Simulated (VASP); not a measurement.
# SiO2 (P-3m1) in VASP: single point with HSE06

Aim: the single point of SiO2 with HSE06.

All numbers are computed with VASP 6.6.1; they aren't measurements. Logs are shortened: lines on timing, memory, paths and dates and some standing lists are left out, and cuts for length are marked.

**1. The cell of the first run**

Symmetry: P-3m1, No. 164, trigonal system. The conventional cell has a = 2.686 Å, b = 2.686 Å, c = 4.603 Å, α = 90.00°, β = 90.00°, γ = 120.00°. Within 2.4 Å of Si (site symmetry -3m) lie 6 O at 1.80 Å. Within 2.4 Å of O (site symmetry 3m) lie 3 Si at 1.80 Å and 3 O at 2.40 Å.

**2. Single point, HSE06**

File POSCAR:

```
SiO2
1.0
    2.6864556753      0.0000000000      0.0000000000
   -1.3432278377      2.3265388609      0.0000000000
    0.0000000000      0.0000000000      4.6031815546
Si O
1 2
Direct
    0.0000000000      0.0000000000      0.0000000000
    0.6666666667      0.3333333333      0.8010855030
    0.3333333333      0.6666666667      0.1989144970
```

File INCAR.step1:

```
SYSTEM = SiO2
PREC = Accurate ; ENCUT = 520
EDIFF = 1E-5 ; ISMEAR = 0
SIGMA = 0.02 ; LREAL = .False.
LASPH = .True. ; NELM = 100
ALGO = Normal ; ISIF = 2
LWAVE = .True. ; LCHARG = .False.
NBANDS = 15 ; GGA = PE
```

File INCAR.step2:

```
SYSTEM = SiO2
PREC = Accurate ; ENCUT = 520
EDIFF = 1E-6 ; ISMEAR = 0
SIGMA = 0.02 ; LREAL = .False.
LASPH = .True. ; NELM = 100
ALGO = Normal ; ISIF = 2
LWAVE = .False. ; LCHARG = .False.
GGA = PE ; LHFCALC = .True.
HFSCREEN = 0.2079 ; PRECFOCK = Normal
NBANDS = 15 ; ISTART = 1
```

File KPOINTS:

```
Automatic mesh
0
Gamma
  6 6 4
  0 0 0
```

Potentials or basis: VASP PAW PBE potentials, release 64 (Si, O).

Command:

```
cat potpaw_PBE.64/Si/POTCAR potpaw_PBE.64/O/POTCAR > POTCAR
cp INCAR.step1 INCAR
mpirun -np 1 vasp_std > vasp.out
cp INCAR.step2 INCAR
mpirun -np 1 vasp_std > vasp.out
```

OUTCAR:

```text
SYSTEM = SiO2
   PREC = Accurate
   ENCUT = 520
   EDIFF = 1E-6
   ISMEAR = 0
   LREAL = .False.
   LASPH = .True.
   NELM = 100
   ISIF = 2
   GGA = PE
   LHFCALC = .True.
   HFSCREEN = 0.2079
   PRECFOCK = Normal
   ISTART = 1

 ion  position               nearest neighbor table
   1  0.000  0.000  0.000-   2 1.80   3 1.80   3 1.80   2 1.80   2 1.80   3 1.80
   2  0.667  0.333  0.801-   1 1.80   1 1.80   1 1.80
   3  0.333  0.667  0.199-   1 1.80   1 1.80   1 1.80

  LATTYP: Found a hexagonal cell.
 ALAT       =     2.6864556753
 C/A-ratio  =     1.7134775745

  Lattice vectors:

 A1 = (   2.6864556753,   0.0000000000,   0.0000000000)
 A2 = (  -1.3432278377,   2.3265388609,   0.0000000000)
 A3 = (   0.0000000000,   0.0000000000,   4.6031815546)

Analysis of symmetry for initial positions (statically):
=====================================================================
 Subroutine PRICEL returns:
 Original cell was already a primitive cell.

 Routine SETGRP: Setting up the symmetry group for a
 hexagonal supercell.

 Subroutine GETGRP returns: Found 12 space group operations
 (whereof 12 operations were pure point group operations)
 out of a pool of 24 trial point group operations.

The static configuration has the point symmetry D_3d.

Analysis of symmetry for dynamics (positions and initial velocities):
=====================================================================
 Subroutine PRICEL returns:
 Original cell was already a primitive cell.

 Routine SETGRP: Setting up the symmetry group for a
 hexagonal supercell.

 Subroutine GETGRP returns: Found 12 space group operations
 (whereof 12 operations were pure point group operations)
 out of a pool of 24 trial point group operations.

The dynamic configuration has the point symmetry D_3d.

 Subroutine INISYM returns: Found 12 space group operations
 (whereof 12 operations are pure point group operations),
 and found     1 'primitive' translations

----------------------------------------------------------------------------------------

                                     Primitive cell

  volume of cell :      28.7705

  direct lattice vectors                    reciprocal lattice vectors
     2.686455675  0.000000000  0.000000000     0.372237670  0.214911519  0.000000000
    -1.343227838  2.326538861  0.000000000     0.000000000  0.429823037  0.000000000
     0.000000000  0.000000000  4.603181555     0.000000000  0.000000000  0.217241051
[... 104 lines left out ...]
     AMIX     =   0.40;   BMIX     =  1.00
     AMIX_MAG =   1.60;   BMIX_MAG =  1.00
  volume/ion in A,a.u.               =       9.59        64.72
  Fermi-wavevector in a.u.,A,eV,Ry     =   1.346270  2.544081 24.659778  1.812443
  Thomas-Fermi vector in A             =   2.474115
   LORBIT       =      0    0 simple, 1 ext, 2 COOP (PROOUT), +10 PAW based schemes
   GGA     = PE    functional components
   LHFCALC =     T    Hartree Fock is set to
   PRECFOCK=normal    Normal, Fast or Accurate (Low or Medium for compatibility)
   ENCUT4O =  -1.0   cutoff for four orbital integrals eV
   NKREDX  =     1    reduce k-point grid by
   NKREDY  =     1    reduce k-point grid by
   NKREDZ  =     1    reduce k-point grid by
   AEXX    =    0.2500 exact exchange contribution
   HFSCREEN=    0.2079 screening length (either q_TF or 0.3 A-1)
   HFSCREENC=   0.2079 screening length for correlation (either q_TF or 0.3 A-1)
   ENCUTFOCK=  -1.0 apply spherical cutoff to Coloumb kernel
   IVDW    =     0    specifies the selected vdW correction
   LEPSILON=     F    determine dielectric tensor
   LRPA    =     F    only Hartree local field effects (RPA)
 non-spin polarized calculation
 Gauss-broadening in eV      SIGMA  =   0.02
  energy-cutoff  :      520.00
  volume of cell :       28.77
 maximum number of plane-waves:       801
  NGX = 16; NGY = 16; NGZ = 28

 number of electron      15.9999993 magnetization

 Free energy of the ion-electron system (eV)
  ---------------------------------------------------
  ext. energy  EPLUGINS =         0.00000000
  ---------------------------------------------------
  free energy    TOTEN  =       -28.11349832 eV

  energy without entropy =      -28.11349832  energy(sigma->0) =      -28.11349832

 E-fermi :   2.8792     XC(G=0):  -8.8223

 val. band max:        2.7911513685   @ k =   0.1667   0.0000   0.0000
 cond. band min:      10.8962227559   @ k =   0.0000   0.0000   0.0000
 fundamental gap:      8.1050713874
 Fermi energy:         2.8791855130

 k-point     1 :       0.0000    0.0000    0.0000
  band No.  band energies     occupation
      1     -20.3688      2.00000
      2     -16.3077      2.00000
      3      -2.9980      2.00000
      4       0.4738      2.00000
      5       0.4738      2.00000
      6       1.6422      2.00000
      7       1.6422      2.00000
      8       2.5285      2.00000
      9      10.8962      0.00000
     10      12.9662      0.00000
     11      18.3004      0.00000
     12      18.3004      0.00000
     13      18.6534      0.00000
     14      21.6880      0.00000
[... 401 lines left out ...]
      2     -16.5375      2.00000
      3      -5.6391      2.00000
      4      -3.5664      2.00000
      5      -3.5664      2.00000
      6      -1.7905      2.00000
      7       1.9336      2.00000
      8       1.9336      2.00000
      9      15.5806      0.00000
     10      18.3360      0.00000
     11      18.5831      0.00000
     12      18.5831      0.00000
     13      20.8178      0.00000
     14      20.8178      0.00000
     15      21.0345      0.00000

------------------------ aborting loop because EDIFF is reached ----------------------------------------

  FORCE on cell =-STRESS in cart. coord.  units (eV):
  Direction    XX          YY          ZZ          XY          YZ          ZX
  --------------------------------------------------------------------------------------
  -------------------------------------------------------------------------------------
  Total       -1.1533858     -1.1533858     -0.8510962      0.0000000      0.0000000      0.0000000
  in kB      -64.2298787    -64.2298787    -47.3959414      0.0000000      0.0000000      0.0000000
  external PRESSURE =     -58.6185663 kB  Pullay stress =       0.0000000 kB

 VOLUME and BASIS-vectors are now :
 -----------------------------------------------------------------------------
  energy-cutoff  :      520.00
  volume of cell :       28.77
      direct lattice vectors                 reciprocal lattice vectors
     2.686455675  0.000000000  0.000000000     0.372237670  0.214911519  0.000000000
    -1.343227838  2.326538861  0.000000000     0.000000000  0.429823037  0.000000000
     0.000000000  0.000000000  4.603181555     0.000000000  0.000000000  0.217241051

 POSITION                                       TOTAL-FORCE (eV/Angst)
 -----------------------------------------------------------------------------------
      0.00000      0.00000      0.00000         0.000000      0.000000     -0.000000
      1.34323      0.77551      3.68754        -0.000000      0.000000      0.723539
     -0.00000      1.55103      0.91564        -0.000000     -0.000000     -0.723539
 -----------------------------------------------------------------------------------
    total drift:                               -0.000003      0.000015      0.000562

  FREE ENERGIE OF THE ION-ELECTRON SYSTEM (eV)
  ---------------------------------------------------
  free  energy   TOTEN  =       -28.1134983187 eV

  energy  without entropy=      -28.1134983187  energy(sigma->0) =      -28.11349832
```

Wall time 8.8 min (1 thread of Intel Xeon 6975P-C (Granite Rapids), shared host); peak memory 0.25 GiB.

Results:

| Item | Value |
| --- | --- |
| Free energy | -28.1135 eV |
| Pressure | -5.9 GPa |
| Largest force | 0.724 eV/Å |
| Band gap on the k mesh | 8.11 eV (least direct gap 8.37 eV) |

Forces in eV/Å, atoms in the order of the input:
```
Si   0.000  0.000  0.000
O    0.000  0.000  0.724
O    0.000  0.000 -0.724
```

Caveat: the k points lie up to 0.45 Å⁻¹ apart; the PAW data sets were made with another functional, which shifts forces and pressure a little.
